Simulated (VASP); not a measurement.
# ZrB2 (P6/mmm) in VASP: single point with PBEsol

Aim: the single point of ZrB2 with PBEsol.

Program: VASP 6.6.1. These are calculated values, not measurements. Logs are shortened: lines on timing, memory, paths and dates and some standing lists are left out, and cuts for length are marked.

### Step 1. The cell of the first run

The structure is hexagonal, space group P6/mmm (No. 191). The conventional cell has a = 3.170 Å, b = 3.170 Å, c = 3.533 Å, α = 90.00°, β = 90.00°, γ = 120.00°. Within 3.6 Å of Zr (site symmetry 6/mmm) lie 12 B at 2.54 Å and 8 Zr at 3.17 to 3.53 Å. B (site symmetry -6m2) has 3 B at 1.83 Å within 2.4 Å.

### Step 2. Single point, PBEsol

Contents of INCAR:

```
SYSTEM = ZrB2
PREC = Accurate
ENCUT = 500
EDIFF = 1E-6
ISMEAR = 1
SIGMA = 0.1
LREAL = .False.
LASPH = .True.
NELM = 120
ALGO = Normal
ISIF = 2
LWAVE = .False.
LCHARG = .False.
GGA = PS
NBANDS = 16
GGA_COMPAT = .False.
```

Contents of KPOINTS:

```
regular mesh
0
Gamma
  11 11 9
  0 0 0
```

Contents of POSCAR:

```
ZrB2
1.0
    3.1700000000      0.0000000000      0.0000000000
   -1.5850000000      2.7453010000      0.0000000000
    0.0000000000      0.0000000000      3.5330000000
Zr B
1 2
Direct
    0.0000000000      0.0000000000      0.0000000000
    0.3333333333      0.6666666667      0.5000000000
    0.6666666667      0.3333333333      0.5000000000
```

Potentials or basis: VASP PAW PBE potentials, release 64 (Zr_sv, B).

Command:

```
cat potpaw_PBE.64/Zr_sv/POTCAR potpaw_PBE.64/B/POTCAR > POTCAR
mpirun -np 1 vasp_std > vasp.out
```

OUTCAR:

```text
SYSTEM = ZrB2
   PREC = Accurate
   ENCUT = 500
   EDIFF = 1E-6
   ISMEAR = 1
   LREAL = .False.
   LASPH = .True.
   NELM = 120
   ISIF = 2
   GGA = PS

 ion  position               nearest neighbor table
   1  0.000  0.000  0.000-   2 2.54   3 2.54   2 2.54   3 2.54   3 2.54   3 2.54   2 2.54   2 2.54
                             3 2.54   3 2.54   2 2.54   2 2.54
   2  0.333  0.667  0.500-   3 1.83   3 1.83   3 1.83   1 2.54   1 2.54   1 2.54   1 2.54   1 2.54
                             1 2.54
   3  0.667  0.333  0.500-   2 1.83   2 1.83   2 1.83   1 2.54   1 2.54   1 2.54   1 2.54   1 2.54
                             1 2.54

  LATTYP: Found a hexagonal cell.
 ALAT       =     3.1700000000
 C/A-ratio  =     1.1145110410

  Lattice vectors:

 A1 = (   3.1700000000,   0.0000000000,   0.0000000000)
 A2 = (  -1.5850000000,   2.7453010000,   0.0000000000)
 A3 = (   0.0000000000,   0.0000000000,   3.5330000000)

Analysis of symmetry for initial positions (statically):
=====================================================================
 Subroutine PRICEL returns:
 Original cell was already a primitive cell.

 Routine SETGRP: Setting up the symmetry group for a
 hexagonal supercell.

 Subroutine GETGRP returns: Found 24 space group operations
 (whereof 24 operations were pure point group operations)
 out of a pool of 24 trial point group operations.

The static configuration has the point symmetry D_6h.

Analysis of symmetry for dynamics (positions and initial velocities):
=====================================================================
 Subroutine PRICEL returns:
 Original cell was already a primitive cell.

 Routine SETGRP: Setting up the symmetry group for a
 hexagonal supercell.

 Subroutine GETGRP returns: Found 24 space group operations
 (whereof 24 operations were pure point group operations)
 out of a pool of 24 trial point group operations.

The dynamic configuration has the point symmetry D_6h.

 Subroutine INISYM returns: Found 24 space group operations
 (whereof 24 operations are pure point group operations),
 and found     1 'primitive' translations

----------------------------------------------------------------------------------------

                                     Primitive cell

  volume of cell :      30.7463

  direct lattice vectors                    reciprocal lattice vectors
     3.170000000  0.000000000  0.000000000     0.315457413  0.182129391  0.000000000
    -1.585000000  2.745301000  0.000000000     0.000000000  0.364258783  0.000000000
     0.000000000  0.000000000  3.533000000     0.000000000  0.000000000  0.283045570

  length of vectors
     3.170000000  3.170000407  3.533000000     0.364258829  0.364258783  0.283045570

  position of ions in fractional coordinates (direct lattice)
     0.000000000  0.000000000  0.000000000
     0.333333333  0.666666667  0.500000000
     0.666666667  0.333333333  0.500000000

  ion indices of the primitive-cell ions
   primitive index   ion index
                 1           1
                 2           2
                 3           3

----------------------------------------------------------------------------------------

 KPOINTS: regular mesh

Automatic generation of k-mesh.
 Grid dimensions read from file:
 generate k-points for:   11   11    9

 Generating k-lattice:

  Cartesian coordinates                     Fractional coordinates (reciprocal lattice)
     0.028677947  0.016557217  0.000000000     0.090909091  0.000000000  0.000000000
     0.000000000  0.033114435  0.000000000     0.000000000  0.090909091  0.000000000
     0.000000000  0.000000000  0.031449508     0.000000000  0.000000000  0.111111111

  Length of vectors
     0.033114439  0.033114435  0.031449508

  Shift w.r.t. Gamma in fractional coordinates (k-lattice)
     0.000000000  0.000000000  0.000000000

 Subroutine IBZKPT returns following result:
 ===========================================

 Found     80 irreducible k-points:

 Following reciprocal coordinates:
            Coordinates               Weight
  0.000000  0.000000  0.000000      1.000000
  0.090909  0.000000  0.000000      6.000000
  0.181818  0.000000  0.000000      6.000000
  0.272727  0.000000  0.000000      6.000000
  0.363636  0.000000  0.000000      6.000000
  0.454545  0.000000  0.000000      6.000000
[... 16 lines left out ...]
  0.090909  0.090909  0.111111     12.000000
  0.181818  0.090909  0.111111     24.000000
 [... further k-points ...]
   k-points           NKPTS =     80   k-points in BZ     NKDIM =     80   number of bands    NBANDS=     16
   number of dos      NEDOS =    301   number of ions     NIONS =      3
   total plane-waves  NPLWV =  16128
   dimension x,y,z NGX =    24 NGY =   24 NGZ =   28
   dimension x,y,z NGXF=    48 NGYF=   48 NGZF=   56
   ions per type =               1   2
   NGX,Y,Z   is equivalent  to a cutoff of  12.59, 12.59, 13.18 a.u.
   NGXF,Y,Z  is equivalent  to a cutoff of  25.17, 25.17, 26.35 a.u.
 SYSTEM =  ZrB2
   PREC   = accura    normal or accurate (medium, high low for compatibility)
   ISTART =      0    job   : 0-new  1-cont  2-samecut
   ICHARG =      2    charge: 1-file 2-atom 10-const
   ISPIN  =      1    spin polarized calculation?
   LNONCOLLINEAR =      F non collinear calculations
   LSORBIT =      F    spin-orbit coupling
   LASPH  =      T    aspherical Exc in radial PAW
   ENCUT  =  500.0 eV  36.75 Ry    6.06 a.u.   5.78  5.78  6.44*2*pi/ulx,y,z
   NELM   =    120;   NELMIN=  2; NELMDL= -5     # of ELM steps
   EDIFF  = 0.1E-05   stopping-criterion for ELM
   LREAL  =      F    real-space projection
   EDIFFG = 0.1E-04   stopping-criterion for IOM
   NSW    =      0    number of steps for IOM
   IBRION =     -1    ionic relax: 0-MD 1-quasi-New 2-CG
   NFREE  =      0    steps in history (QN), initial steepest desc. (CG)
   ISIF   =      2    stress and relaxation
   ISYM   =      2    0-nonsym 1-usesym 2-fastsym
   POTIM  = 0.5000    time-step for ionic-motion
   TEBEG  =    0.0;   TEEND  =   0.0 temperature during run
   PSTRESS=    0.0 pullay stress
   NELECT =      18.0000    total number of electrons
   NUPDOWN=      -1.0000    fix difference up-down
   EMIN   =  10.00;   EMAX   =-10.00  energy-range for DOS
   EFERMI =   0.00;   METHOD = LEGACY
   ISMEAR =     1;   SIGMA  =   0.10  broadening in eV -4-tet -1-fermi 0-gaus
   EFERMI_NEDOS =   21; number of points for ismear=-14 and -15
   IALGO  =     38    algorithm
   IMIX   =      4    mixing-type and parameters
     AMIX     =   0.40;   BMIX     =  1.00
     AMIX_MAG =   1.60;   BMIX_MAG =  1.00
  volume/ion in A,a.u.               =      10.25        69.16
  Fermi-wavevector in a.u.,A,eV,Ry     =   1.369519  2.588016 25.518844  1.875582
  Thomas-Fermi vector in A             =   2.495387
   LORBIT       =      0    0 simple, 1 ext, 2 COOP (PROOUT), +10 PAW based schemes
   GGA     = PS    functional components
   LHFCALC =     F    Hartree Fock is set to
   AEXX    =    0.0000 exact exchange contribution
   IVDW    =     0    specifies the selected vdW correction
   LEPSILON=     F    determine dielectric tensor
   LRPA    =     F    only Hartree local field effects (RPA)
 non-spin polarized calculation
 Methfessel and Paxton  Order N= 1 SIGMA  =   0.10
  energy-cutoff  :      500.00
  volume of cell :       30.75
 maximum number of plane-waves:       790
 NGX is ok and might be reduce to    24

 number of electron      18.0000000 magnetization

 Free energy of the ion-electron system (eV)
  ---------------------------------------------------
  ext. energy  EPLUGINS =         0.00000000
  ---------------------------------------------------
  free energy    TOTEN  =       -26.39958091 eV

  energy without entropy =      -26.39964241  energy(sigma->0) =      -26.39960141

 E-fermi :  10.3500     XC(G=0): -12.5381

 val. band max:       10.2302336403   @ k =   0.1818   0.1818   0.1111
 cond. band min:      10.3777013004   @ k =   0.2727   0.1818   0.0000
 fundamental gap:      0.1474676601
 Fermi energy:        10.3499634514

 k-point     1 :       0.0000    0.0000    0.0000
  band No.  band energies     occupation
      1     -38.0808      2.00000
      2     -16.3075      2.00000
      3     -15.7416      2.00000
      4     -15.7416      2.00000
      5      -2.2699      2.00000
      6       7.8053      2.00000
[... 8 lines left out ...]
     15      15.5691      0.00000
     16      15.5691      0.00000

 k-point     2 :       0.0909    0.0000    0.0000
  band No.  band energies     occupation
      1     -38.0716      2.00000
      2     -16.2937      2.00000
      3     -15.8228      2.00000
      4     -15.7592      2.00000
      5      -2.1042      2.00000
      6       7.3301      2.00000
[... 8 lines left out ...]
     15      16.1781      0.00000
     16      16.6111      0.00000

 k-point     3 :       0.1818    0.0000    0.0000
  band No.  band energies     occupation
      1     -38.0467      2.00000
      2     -16.2565      2.00000
      3     -16.0350      2.00000
      4     -15.8060      2.00000
      5      -1.6297      2.00000
      6       6.2377      2.00000
[... 8 lines left out ...]
     15      17.2043      0.00000
     16      17.6860      0.00000

 k-point     4 :       0.2727    0.0000    0.0000
  band No.  band energies     occupation
      1     -38.0138      2.00000
      2     -16.3019      2.00000
      3     -16.2073      2.00000
      4     -15.8666      2.00000
      5      -0.8993      2.00000
      6       4.9483      2.00000
[... 8 lines left out ...]
     15      17.8552      0.00000
     16      19.7593      0.00000
[... 324 lines left out ...]
 k-point    22 :       0.4545    0.0000    0.1111
  band No.  band energies     occupation
      1     -37.9631      2.00000
      2     -16.6661      2.00000
      3     -16.1704      2.00000
      4     -15.9493      2.00000
      5       1.1353      2.00000
      6       2.2960      2.00000
[... 8 lines left out ...]
     15      18.3538      0.00000
     16      20.5889      0.00000

 k-point    23 :       0.0909    0.0909    0.1111
  band No.  band energies     occupation
      1     -38.0522      2.00000
      2     -16.3116      2.00000
      3     -15.9597      2.00000
      4     -15.7931      2.00000
      5      -1.6225      2.00000
      6       6.6810      2.00000
[... 8 lines left out ...]
     15      16.8662      0.00000
     16      17.1219      0.00000

 k-point    24 :       0.1818    0.0909    0.1111
  band No.  band energies     occupation
      1     -38.0234      2.00000
      2     -16.2675      2.00000
      3     -16.1840      2.00000
      4     -15.8590      2.00000
      5      -1.0485      2.00000
      6       5.5386      2.00000
[... 8 lines left out ...]
     15      17.5098      0.00000
     16      18.6269      0.00000

 [... further k-points ...]
[... 5 lines left out ...]
  --------------------------------------------------------------------------------------
  -------------------------------------------------------------------------------------
  Total       -0.6897717     -0.6897720     -0.7932806      0.0000000      0.0000000      0.0000000
  in kB      -35.9437276    -35.9437399    -41.3375304      0.0000000      0.0000000      0.0000000
  external PRESSURE =     -37.7416659 kB  Pullay stress =       0.0000000 kB

 VOLUME and BASIS-vectors are now :
 -----------------------------------------------------------------------------
  energy-cutoff  :      500.00
  volume of cell :       30.75
      direct lattice vectors                 reciprocal lattice vectors
     3.170000000  0.000000000  0.000000000     0.315457413  0.182129391  0.000000000
    -1.585000000  2.745301000  0.000000000     0.000000000  0.364258783  0.000000000
     0.000000000  0.000000000  3.533000000     0.000000000  0.000000000  0.283045570

 POSITION                                       TOTAL-FORCE (eV/Angst)
 -----------------------------------------------------------------------------------
      0.00000      0.00000      0.00000         0.000000     -0.000000      0.000000
     -0.00000      1.83020      1.76650         0.000000      0.000000      0.000000
      1.58500      0.91510      1.76650        -0.000000     -0.000000      0.000000
 -----------------------------------------------------------------------------------
    total drift:                               -0.000000      0.000000      0.000000

  FREE ENERGIE OF THE ION-ELECTRON SYSTEM (eV)
  ---------------------------------------------------
  free  energy   TOTEN  =       -26.3995809126 eV

  energy  without entropy=      -26.3996424147  energy(sigma->0) =      -26.39960141
```

Run time: 23 s. Hardware: 1 thread of Intel Xeon 8481C, shared host; peak memory 0.17 GiB.

Results:

| Item | Value |
| --- | --- |
| Free energy | -26.3996 eV |
| Pressure | -3.8 GPa |
| Band gap on the k mesh | zero (bands 9 and 10 overlap by 1.23 eV) |

Stress tensor (GPa, compression positive):
```
-3.59  0.00  0.00
 0.00 -3.59  0.00
 0.00  0.00 -4.13
```

Caveat: the cell stands under tension; the PAW data sets were made with another functional, which shifts forces and pressure a little.

The gap in the log of VASP goes by the Fermi energy; the results here count the filled bands.